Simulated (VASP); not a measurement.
Crystal: HfO2.

```xyz
12
Lattice="5.0836 0.0000 0.0000 0.0000 5.1509 0.0000 -0.8529 0.0000 5.1789" Properties=species:S:1:pos:R:3 pbc="T T T"
Hf    0.7967    2.3710    3.6666
Hf    3.0076    4.9464    4.1017
Hf    3.4341    2.7799    1.5122
Hf    1.2231    0.2045    1.0772
O    -0.3449    0.8674    4.3850
O     4.1492    3.4429    3.3834
O     4.5757    4.2835    0.7939
O     0.0815    1.7080    1.7955
O     1.4451    3.8214    5.0758
O     2.3592    1.2460    2.6925
O     2.7856    1.3294    0.1031
O     1.8716    3.9049    2.4864
```

Base run:

| Item | Value |
| --- | --- |
| Program | VASP 6.6.1 |
| Functional | RPBE |
| Dispersion | D4 |
| Potentials or basis | VASP PAW PBE potentials, release 64 (Hf_pv, O) |
| Cutoff | 520 eV |
| k mesh | 5 × 5 × 5 |
| Occupations | fermi-dirac, width 0.05 eV |
| Spin | no spin polarisation |

Its results: band gap on the k mesh 4.32 eV (least direct gap 4.38 eV); pressure 5.2 GPa; largest force 0.532 eV/Å.

**Question.** The run is repeated on the same cell with these changes: functional from RPBE to PBEsol; dispersion from D4 to D3(BJ). What comes out?

**Answer.** Band gap on the k mesh 4.13 eV (least direct gap 4.19 eV); pressure -2.7 GPa; largest force 0.484 eV/Å.

Several settings changed at once.

Caveats: the PAW data sets were made with another functional, which shifts forces and pressure a little; spin-orbit coupling is left out, which moves the levels of the heavy elements; the cell stands under pressure (at least some runs).

A k mesh can miss the band edges.

Wall times with 12 atoms in the input: RPBE+D4 single point, 3.9 min on one MPI rank of Intel Xeon Platinum 8488C (Sapphire Rapids); PBEsol+D3(BJ) single point, 4.6 min on one MPI rank of Intel Xeon Platinum 8259CL (Skylake/Cascade Lake). Launch command: `mpirun -np 1 vasp_std > vasp.out`. The times give a sense of scale, and aren't a controlled comparison. The hosts were shared with other jobs.
